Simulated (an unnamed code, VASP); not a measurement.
One calculation of Mg2Ge, two programs

```
CELL_PARAMETERS angstrom
0.00000 3.18310 3.18310
3.18310 0.00000 3.18310
3.18310 3.18310 0.00000
ATOMIC_POSITIONS crystal
Ge 0.00000 0.00000 0.00000
Mg 0.25000 0.25000 0.25000
Mg 0.75000 0.75000 0.75000
```

Alike in both runs: task single point; functional HSE06; k mesh 6 × 6 × 6; occupations fermi-dirac, width 0.02 eV; no spin polarisation.

|  | VASP | unnamed code |
| --- | --- | --- |
| version | VASP 6.6.1 | unnamed code |
| potentials or method | VASP PAW PBE potentials, release 64 (Ge_d, Mg) | plane waves, PAW |
| plane-wave cutoff (eV) | 520 | 420 |
| valence electrons in the cell | 18 | 34 |

```csv
,VASP,unnamed code,unnamed code less VASP
pressure (GPa),0.3,0.4,+0.11
```

VASP's potentials hold 18 valence electrons a cell and the unnamed code's 34, so a difference there can come from the potentials and not from the codes. The unnamed code's warnings: stress exchange threshold loose, stress scf threshold loose.

Cost of the runs:

- unnamed code: 25 s of wall time on 4 threads of an Intel Xeon 6975P-C (Granite Rapids), started by `dft run input.yaml --threads 4 --pin off --max-ram 4608MiB --backend cpu --events-out ev --progress --plain --runs-dir out`.

Each run was timed once on a shared host, so it is rough. A time includes anything else that the run computed. The unnamed code was a development build. These times show the scale of the cost.
